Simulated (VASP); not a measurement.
# SmF (Fm-3m) in VASP: further runs

SmF is run at these levels: PBE; tasks: single point, relaxation of cell and atoms.

Program: VASP 6.6.1. These are calculated values, not measurements. Logs are shortened: lines on timing, memory, paths and dates and some standing lists are left out, and cuts for length are marked.

### Step 1. The cell of the first run

Symmetry: Fm-3m, No. 225, cubic system. Conventional cell: a = 5.225 Å, b = 5.225 Å, c = 5.225 Å, α = 90.00°, β = 90.00°, γ = 90.00°. Within 3.4 Å of Sm (site symmetry m-3m) lie 6 F at 2.61 Å. F (site symmetry m-3m) has 6 Sm at 2.61 Å within 3.4 Å.

### Step 2. Single point, PBE

Input file INCAR:

```
SYSTEM = SmF
PREC = Accurate ; ENCUT = 600
EDIFF = 1E-6 ; ISMEAR = 0
SIGMA = 0.2 ; LREAL = .FALSE.
LASPH = .TRUE. ; NELM = 200
ALGO = Normal ; ISIF = 2
LWAVE = .FALSE. ; LCHARG = .TRUE.
GGA = PE ; LELF = .TRUE.
LVHAR = .TRUE. ; NBANDS = 46
GGA_COMPAT = .FALSE. ; LMAXMIX = 6
```

Input file KPOINTS:

```
Automatic mesh
0
G
  6 4 4
  0 0 0
```

Input file POSCAR:

```
SmF
1.0
    2.6124794434      2.6124794434      0.0000000000
    2.6124794434     -2.6124794434      5.2249588868
    2.6124794434     -2.6124794434     -5.2249588868
Sm F
4 4
Direct
    0.0000000000      0.0000000000      0.0000000000
    0.5000000000      0.5000000000      1.0000000000
    0.5000000000      1.0000000000      0.5000000000
    0.0000000000      0.5000000000      0.5000000000
    1.0000000000      0.2500000000      0.7500000000
    0.5000000000      0.7500000000      0.7500000000
    0.5000000000      0.2500000000      0.2500000000
    0.0000000000      0.7500000000      0.2500000000
```

Potentials or basis: VASP PAW PBE potentials, release 64 (Sm_3, F), 4f in core.

Command:

```sh
cat potpaw_PBE.64/Sm_3/POTCAR potpaw_PBE.64/F/POTCAR > POTCAR
mpirun -np 1 vasp_std > vasp.out
```

OUTCAR:

```text
SYSTEM = SmF
   PREC = Accurate
   ENCUT = 600
   EDIFF = 1E-6
   ISMEAR = 0
   LREAL = .FALSE.
   LASPH = .TRUE.
   NELM = 200
   ISIF = 2
   GGA = PE

 ion  position               nearest neighbor table
   1  0.000  0.000  0.000-   5 2.61   6 2.61   7 2.61   8 2.61   6 2.61   7 2.61   2 3.69   3 3.69
                             2 3.69   4 3.69   2 3.69   3 3.69   3 3.69   4 3.69   3 3.69   2 3.69
   2  0.500  0.500  0.000-   5 2.61   6 2.61   7 2.61   8 2.61   5 2.61   8 2.61   1 3.69   4 3.69
                             1 3.69   3 3.69   1 3.69   4 3.69   3 3.69   4 3.69   4 3.69   1 3.69
   3  0.500  0.000  0.500-   5 2.61   6 2.61   7 2.61   8 2.61   5 2.61   8 2.61   1 3.69   1 3.69
                             4 3.69   2 3.69   1 3.69   4 3.69   2 3.69   4 3.69   1 3.69   4 3.69
   4  0.000  0.500  0.500-   5 2.61   6 2.61   7 2.61   8 2.61   6 2.61   7 2.61   1 3.69   2 3.69
                             3 3.69   1 3.69   2 3.69   3 3.69   2 3.69   3 3.69   2 3.69   3 3.69
   5  0.000  0.250  0.750-   1 2.61   2 2.61   3 2.61   4 2.61   2 2.61   3 2.61
   6  0.500  0.750  0.750-   1 2.61   2 2.61   3 2.61   4 2.61   1 2.61   4 2.61
   7  0.500  0.250  0.250-   1 2.61   2 2.61   3 2.61   4 2.61   1 2.61   4 2.61
   8  0.000  0.750  0.250-   1 2.61   2 2.61   3 2.61   4 2.61   2 2.61   3 2.61

  LATTYP: Found a base centered orthorhombic cell.
 ALAT       =     7.3892077206
 B/A-ratio  =     1.4142135624
 C/A-ratio  =     0.5000000000

  Lattice vectors:

 A1 = (   2.6124794434,  -2.6124794434,   5.2249588868)
 A2 = (   2.6124794434,  -2.6124794434,  -5.2249588868)
 A3 = (   2.6124794434,   2.6124794434,   0.0000000000)

Analysis of symmetry for initial positions (statically):
=====================================================================
 Subroutine PRICEL returns following result:

  LATTYP: Found a face centered cubic cell.
 ALAT       =     5.2249588868

  Lattice vectors:

 A1 = (   0.0000000000,  -2.6124794434,   2.6124794434)
 A2 = (   2.6124794434,  -2.6124794434,   0.0000000000)
 A3 = (   2.6124794434,   0.0000000000,   2.6124794434)

   4 primitive cells build up your supercell.

 Routine SETGRP: Setting up the symmetry group for a
 base centered orthorhombic supercell.

 Subroutine GETGRP returns: Found  8 space group operations
 (whereof  8 operations were pure point group operations)
 out of a pool of  8 trial point group operations.

The static configuration has the point symmetry D_2h.

Analysis of symmetry for dynamics (positions and initial velocities):
=====================================================================
 Subroutine PRICEL returns following result:

  LATTYP: Found a face centered cubic cell.
 ALAT       =     5.2249588868

  Lattice vectors:

 A1 = (   0.0000000000,  -2.6124794434,   2.6124794434)
 A2 = (   2.6124794434,  -2.6124794434,   0.0000000000)
 A3 = (   2.6124794434,   0.0000000000,   2.6124794434)

   4 primitive cells build up your supercell.

 Routine SETGRP: Setting up the symmetry group for a
 base centered orthorhombic supercell.

 Subroutine GETGRP returns: Found  8 space group operations
 (whereof  8 operations were pure point group operations)
 out of a pool of  8 trial point group operations.

The dynamic configuration has the point symmetry D_2h.

 Subroutine INISYM returns: Found  8 space group operations
 (whereof  8 operations are pure point group operations),
 and found     4 'primitive' translations

----------------------------------------------------------------------------------------

                                     Primitive cell

  volume of cell :      35.6606

  direct lattice vectors                    reciprocal lattice vectors
     0.000000000 -2.612479443  2.612479443    -0.191389066 -0.191389066  0.191389066
     2.612479443 -2.612479443  0.000000000     0.191389066 -0.191389066 -0.191389066
     2.612479443  0.000000000  2.612479443     0.191389066  0.191389066  0.191389066

  length of vectors
     3.694603860  3.694603860  3.694603860     0.331495586  0.331495586  0.331495586

  position of ions in fractional coordinates (direct lattice)
     0.000000000  0.000000000  0.000000000
     0.500000000  0.500000000  0.500000000

  ion indices of the primitive-cell ions
   primitive index   ion index
                 1           1
                 2           5

----------------------------------------------------------------------------------------

 KPOINTS: Automatic mesh

Automatic generation of k-mesh.
 Grid dimensions read from file:
 generate k-points for:    6    4    4

 Generating k-lattice:

  Cartesian coordinates                     Fractional coordinates (reciprocal lattice)
     0.031898178  0.031898178  0.000000000     0.166666667  0.000000000  0.000000000
     0.023923633 -0.023923633  0.023923633     0.000000000  0.250000000  0.000000000
     0.023923633 -0.023923633 -0.023923633     0.000000000  0.000000000  0.250000000

  Length of vectors
     0.045110835  0.041436948  0.041436948

  Shift w.r.t. Gamma in fractional coordinates (k-lattice)
     0.000000000  0.000000000  0.000000000

 Subroutine IBZKPT returns following result:
 ===========================================

 Found     28 irreducible k-points:

 Following reciprocal coordinates:
            Coordinates               Weight
  0.000000  0.000000  0.000000      1.000000
  0.166667  0.000000  0.000000      2.000000
  0.333333  0.000000  0.000000      2.000000
  0.500000  0.000000  0.000000      1.000000
  0.000000  0.250000  0.000000      4.000000
  0.166667  0.250000  0.000000      8.000000
[... 16 lines left out ...]
  0.333333 -0.250000  0.250000      4.000000
  0.500000 -0.250000  0.250000      2.000000
 [... further k-points ...]
   k-points           NKPTS =     28   k-points in BZ     NKDIM =     28   number of bands    NBANDS=     46
   number of dos      NEDOS =    301   number of ions     NIONS =      8
   total plane-waves  NPLWV =  87480
   dimension x,y,z NGX =    30 NGY =   54 NGZ =   54
   dimension x,y,z NGXF=    60 NGYF=  108 NGZF=  108
   ions per type =               4   4
   NGX,Y,Z   is equivalent  to a cutoff of  13.50, 14.03, 14.03 a.u.
   NGXF,Y,Z  is equivalent  to a cutoff of  27.00, 28.06, 28.06 a.u.
 SYSTEM =  SmF
   PREC   = accura    normal or accurate (medium, high low for compatibility)
   ISTART =      0    job   : 0-new  1-cont  2-samecut
   ICHARG =      2    charge: 1-file 2-atom 10-const
   ISPIN  =      1    spin polarized calculation?
   LNONCOLLINEAR =      F non collinear calculations
   LSORBIT =      F    spin-orbit coupling
   LASPH  =      T    aspherical Exc in radial PAW
   ENCUT  =  600.0 eV  44.10 Ry    6.64 a.u.   7.38 12.78 12.78*2*pi/ulx,y,z
   NELM   =    200;   NELMIN=  2; NELMDL= -5     # of ELM steps
   EDIFF  = 0.1E-05   stopping-criterion for ELM
   LREAL  =      F    real-space projection
[... 7 lines left out ...]
   TEBEG  =    0.0;   TEEND  =   0.0 temperature during run
   PSTRESS=    0.0 pullay stress
   NELECT =      72.0000    total number of electrons
   NUPDOWN=      -1.0000    fix difference up-down
   EMIN   =  10.00;   EMAX   =-10.00  energy-range for DOS
   EFERMI =   0.00;   METHOD = LEGACY
   ISMEAR =     0;   SIGMA  =   0.20  broadening in eV -4-tet -1-fermi 0-gaus
   EFERMI_NEDOS =   21; number of points for ismear=-14 and -15
   IALGO  =     38    algorithm
   IMIX   =      4    mixing-type and parameters
     AMIX     =   0.40;   BMIX     =  1.00
     AMIX_MAG =   1.60;   BMIX_MAG =  1.00
  volume/ion in A,a.u.               =      17.83       120.32
  Fermi-wavevector in a.u.,A,eV,Ry     =   1.303475  2.463211 23.116947  1.699048
  Thomas-Fermi vector in A             =   2.434475
   LORBIT       =      0    0 simple, 1 ext, 2 COOP (PROOUT), +10 PAW based schemes
   GGA     = PE    functional components
   LHFCALC =     F    Hartree Fock is set to
   AEXX    =    0.0000 exact exchange contribution
   IVDW    =     0    specifies the selected vdW correction
   LEPSILON=     F    determine dielectric tensor
   LRPA    =     F    only Hartree local field effects (RPA)
 non-spin polarized calculation
 Gauss-broadening in eV      SIGMA  =   0.20
  energy-cutoff  :      600.00
  volume of cell :      142.64
 maximum number of plane-waves:      4793
 NGX is ok and might be reduce to    30

 number of electron      71.9999966 magnetization

 Free energy of the ion-electron system (eV)
  ---------------------------------------------------
  ext. energy  EPLUGINS =         0.00000000
  ---------------------------------------------------
  free energy    TOTEN  =       -42.81220727 eV

  energy without entropy =      -42.67164925  energy(sigma->0) =      -42.74192826

 E-fermi :   5.1408     XC(G=0): -10.6841

 val. band max:        5.1174828547   @ k =   0.3333   0.2500   0.0000
 cond. band min:       5.1431428553   @ k =   0.3333   0.2500   0.0000
 fundamental gap:      0.0256600005
 Fermi energy:         5.1408000158

 k-point     1 :       0.0000    0.0000    0.0000
  band No.  band energies     occupation
      1     -36.7855      2.00000
      2     -36.6993      2.00000
      3     -36.6993      2.00000
      4     -36.6743      2.00000
      5     -21.2580      2.00000
      6     -21.2580      2.00000
[... 38 lines left out ...]
     45       7.7154      0.00000
     46       7.7166      0.00000

 k-point     2 :       0.1667    0.0000    0.0000
  band No.  band energies     occupation
      1     -36.7708      2.00000
      2     -36.6928      2.00000
      3     -36.6928      2.00000
      4     -36.6743      2.00000
      5     -21.2164      2.00000
      6     -21.2164      2.00000
[... 38 lines left out ...]
     45       7.9213      0.00000
     46       7.9707      0.00000

 k-point     3 :       0.3333    0.0000    0.0000
  band No.  band energies     occupation
      1     -36.7357      2.00000
      2     -36.6798      2.00000
      3     -36.6798      2.00000
      4     -36.6798      2.00000
      5     -21.1295      2.00000
      6     -21.1295      2.00000
[... 1018 lines left out ...]
     45       7.7987      0.00000
     46       8.2486      0.00000

 k-point    24 :       0.5000   -0.2500    0.2500
  band No.  band energies     occupation
      1     -36.6998      2.00000
      2     -36.6998      2.00000
      3     -36.6738      2.00000
      4     -36.6738      2.00000
      5     -21.2145      2.00000
      6     -21.2145      2.00000
[... 38 lines left out ...]
     45       7.9139      0.00000
     46       7.9139      0.00000

 [... further k-points ...]
[... 5 lines left out ...]
  --------------------------------------------------------------------------------------
  -------------------------------------------------------------------------------------
  Total        0.1690330      0.1690330     -0.0707376      0.1923427      0.0000000      0.0000000
  in kB        1.8986001      1.8986001     -0.7945332      2.1604174      0.0000000      0.0000000
  external PRESSURE =       1.0008890 kB  Pullay stress =       0.0000000 kB

 VOLUME and BASIS-vectors are now :
 -----------------------------------------------------------------------------
  energy-cutoff  :      600.00
  volume of cell :      142.64
      direct lattice vectors                 reciprocal lattice vectors
     2.612479443  2.612479443  0.000000000     0.191389066  0.191389066  0.000000000
     2.612479443 -2.612479443  5.224958887     0.095694533 -0.095694533  0.095694533
     2.612479443 -2.612479443 -5.224958887     0.095694533 -0.095694533 -0.095694533

 POSITION                                       TOTAL-FORCE (eV/Angst)
 -----------------------------------------------------------------------------------
      0.00000      0.00000      0.00000         0.000000     -0.000000      0.000000
      2.61248      0.00000      2.61248         0.000000     -0.000000     -0.000000
      2.61248      0.00000     -2.61248         0.000000     -0.000000     -0.000000
      2.61248     -2.61248      0.00000         0.000000     -0.000000      0.000000
      2.61248     -2.61248     -2.61248        -0.000000      0.000000      0.000000
      5.22496     -2.61248      0.00000         0.000000      0.000000      0.000000
      2.61248      0.00000      0.00000         0.000000      0.000000     -0.000000
      2.61248     -2.61248      2.61248        -0.000000     -0.000000     -0.000000
 -----------------------------------------------------------------------------------
    total drift:                                0.000000     -0.000000     -0.000000

  FREE ENERGIE OF THE ION-ELECTRON SYSTEM (eV)
  ---------------------------------------------------
  free  energy   TOTEN  =       -42.8122072651 eV

  energy  without entropy=      -42.6716492452  energy(sigma->0) =      -42.74192826
```

Run time: 3.2 min. Hardware: 1 thread of Intel Xeon Platinum 8259CL at 2.50GHz (Skylake/Cascade Lake), shared host; peak memory 0.36 GiB.

Results:

```
Free energy            : -42.8122 eV
Pressure               : 0.1 GPa
Band gap on the k mesh : zero (bands 36 and 37 overlap by 0.22 eV)
```

Caveat: spin-orbit coupling is left out, which moves the levels of the heavy elements; the 4f electrons are frozen in the core, so they carry no moment and show no levels; the run has no spin polarisation. With open d or f shells a metallic result of PBE can be an artefact of self-interaction; +U or a hybrid may open a gap.

### Step 3. Relaxation of cell and atoms, PBE

This run uses another cell than the first one: it holds 2 atoms, not 8.

Input file INCAR:

```
ALGO     = Normal         # electronic algorithm
EDIFF    = 1E-7           # SCF threshold, eV
EDIFFG   = -0.01          # ionic threshold
ENCUT    = 600            # plane-wave cutoff, eV
GGA      = PE             # functional
GGA_COMPAT= F            
IBRION   = 2              # ionic algorithm
ISIF     = 3              # what is computed and relaxed
ISMEAR   = 0              # smearing method
LASPH    = T              # aspherical terms in the spheres
LCHARG   = F              # write CHGCAR
LMAXMIX  = 6              # l up to which the mixer works
LREAL    = F              # projectors in reciprocal space
LWAVE    = F              # write WAVECAR
NELM     = 200            # most SCF steps
NELMIN   = 4            
NSW      = 100            # ionic steps
PREC     = Accurate       # precision mode
SIGMA    = 0.1            # smearing width, eV
```

Input file KPOINTS:

```
k-points
0
Gamma
  18 18 18
```

Input file POSCAR:

```
SmF
1.0
    0.0000000000      2.6963117900      2.6963117900
    2.6963117900      0.0000000000      2.6963117900
    2.6963117900      2.6963117900      0.0000000000
Sm F
1 1
Direct
    0.0000000000      0.0000000000      0.0000000000
    0.5000000000      0.5000000000      0.5000000000
```

Potentials or basis: VASP PAW PBE potentials, release 64 (Sm_3, F), 4f in core.

Command:

```sh
cat potpaw_PBE.64/Sm_3/POTCAR potpaw_PBE.64/F/POTCAR > POTCAR
mpirun -np 1 vasp_std > vasp.out
```

Wall time 3.5 min (1 thread of Intel Xeon Platinum 8259CL at 2.50GHz (Skylake/Cascade Lake), shared host); peak memory 0.29 GiB.

The run converged. Its results:

| Property | Result |
| --- | --- |
| Free energy | -10.6982 eV |
| Relaxed volume | 17.82 Å³/atom |
| Relaxed cell | a = 3.694 Å, b = 3.694 Å, c = 3.694 Å, α = 60.00°, β = 60.00°, γ = 60.00° |
| Space group after relaxing (to 0.1 Å) | Fm-3m (No. 225) |
| Energy gained by relaxing | 28.5 meV/atom |
| Ionic steps | 3 |
| Pressure after relaxing | 0.0 GPa |
| Band gap on the k mesh | zero (bands 9 and 10 overlap by 1.08 eV) |

Step by step:
| step | energy change (eV) | largest force (eV/Å) | pressure (GPa) | volume (Å³) |
| --- | --- | --- | --- | --- |
| 1 | 0.0000 | 0.0000 | -4.68 | 39.20 |
| 2 | -0.0561 | 0.0000 | -0.69 | 36.04 |
| 3 | -0.0570 | 0.0000 | 0.00 | 35.64 |

Final structure:
```
CELL_PARAMETERS angstrom
0.00000 2.61191 2.61191
2.61191 0.00000 2.61191
2.61191 2.61191 0.00000
ATOMIC_POSITIONS crystal
Sm 0.00000 0.00000 0.00000
F 0.50000 0.50000 0.50000
```

Levels at points of the mesh, in eV from the Fermi level:
```csv
k point,band 7,band 8,band 9,band 10,band 11,band 12
"(0.00, 0.00, 0.00)",-7.43,-7.43,-2.35,0.57,0.57,0.57
"(0.50, 0.00, 0.00)",-8.11,-8.11,-0.29,2.44,2.44,3.17
"(0.50, 0.50, 0.00)",-7.44,-7.44,-2.14,0.93,4.26,4.26
```

Caveat: spin-orbit coupling is left out, which moves the levels of the heavy elements; the 4f electrons are frozen in the core, so they carry no moment and show no levels; the run has no spin polarisation. Spin polarisation is off, so any magnetic state and its effect on volume and gap are missing.

### Step 4. Relaxation of cell and atoms, PBE

This run uses another cell than the first one: it holds 2 atoms, not 8.

Input file INCAR:

```
PREC = Accurate
ENCUT = 600
EDIFF = 1E-7
ISMEAR = 0
SIGMA = 0.1
LREAL = False
LASPH = True
NELM = 200
ALGO = Normal
ISIF = 3
LWAVE = False
LCHARG = False
GGA = PE
IBRION = 2
NSW = 100
EDIFFG = -0.01
GGA_COMPAT = False
NELMIN = 4
LMAXMIX = 6
```

Input file KPOINTS:

```
Automatic mesh
0
Gamma
  18 18 18
```

Input file POSCAR:

```
SmF
1.0
    0.0000000000      2.6124794434      2.6124794434
    2.6124794434      0.0000000000      2.6124794434
    2.6124794434      2.6124794434      0.0000000000
Sm F
1 1
Direct
    0.0000000000      0.0000000000      0.0000000000
    0.5000000000      0.5000000000      0.5000000000
```

Command:

```sh
cat potpaw_PBE.64/Sm_3/POTCAR potpaw_PBE.64/F/POTCAR > POTCAR
mpirun -np 1 vasp_std > vasp.out
```

Run time: 89 s. Hardware: 1 thread of Intel Xeon Platinum 8259CL at 2.50GHz (Skylake/Cascade Lake), shared host; peak memory 0.27 GiB.

Results (log left out):

| Property | Result |
| --- | --- |
| Free energy | -10.6925 eV |
| Pressure after relaxing | 0.0 GPa |
| Band gap on the k mesh | zero (bands 9 and 10 overlap by 1.08 eV) |

Final structure:
```cif
data_structure
_symmetry_space_group_name_H-M 'P 1'
_symmetry_Int_Tables_number 1
_cell_length_a 3.6946
_cell_length_b 3.6946
_cell_length_c 3.6946
_cell_angle_alpha 60.000
_cell_angle_beta 60.000
_cell_angle_gamma 60.000
_cell_volume 35.66
loop_
_atom_site_label
_atom_site_type_symbol
_atom_site_fract_x
_atom_site_fract_y
_atom_site_fract_z
_atom_site_occupancy
Sm1 Sm 0.00000 0.00000 0.00000 1
F1 F 0.50000 0.50000 0.50000 1
```

Levels at points of the mesh, in eV from the Fermi level:
```tsv
k point	band 6	band 7	band 8	band 9	band 10	band 11	band 12	band 13
(0.00, 0.00, 0.00)	-7.42	-7.42	-7.42	-2.36	0.57	0.57	0.57	2.57
(0.50, 0.00, 0.00)	-8.62	-8.11	-8.11	-0.29	2.44	2.44	3.17	5.33
(0.50, 0.50, 0.00)	-7.53	-7.43	-7.43	-2.13	0.93	4.25	4.26	5.05
```

Caveat: the relaxation stopped at its first step, so nothing moved; spin-orbit coupling is left out, which moves the levels of the heavy elements; the 4f electrons are frozen in the core, so they carry no moment and show no levels; the run has no spin polarisation.

### Step 5. Overview

```csv
task,cell,k mesh,smearing,gap on the mesh (eV),pressure (GPa)
single point,"a = 3.695, b = 6.399, c = 6.399 Å, angles 109.5, 90.0, 90.0°, 8 atoms, atomic positions A",6 × 4 × 4,gaussian 0.2 eV,none,0.1
relaxation of cell and atoms,"relaxed from a = 3.813 Å, angles 60.0°, 2 atoms, atomic positions B",18 × 18 × 18,gaussian 0.1 eV,none,0.0
relaxation of cell and atoms,"relaxed from a = 3.695 Å, angles 60.0°, 2 atoms, atomic positions B",18 × 18 × 18,gaussian 0.1 eV,none,0.0
```

Alike in all rows: level PBE; potentials or basis VASP PAW PBE potentials, release 64 (Sm_3, F), 4f in core; no spin polarisation; cutoff (eV) 600.

Caveats: spin-orbit coupling is left out, which moves the levels of the heavy elements; the 4f electrons are frozen in the core, so they carry no moment and show no levels; the run has no spin polarisation; the relaxation stopped at its first step, so nothing moved (at least some runs).

Absolute energies hang on the potentials; compare differences alone.

The gap in the log of VASP goes by the Fermi energy; the results here count the filled bands.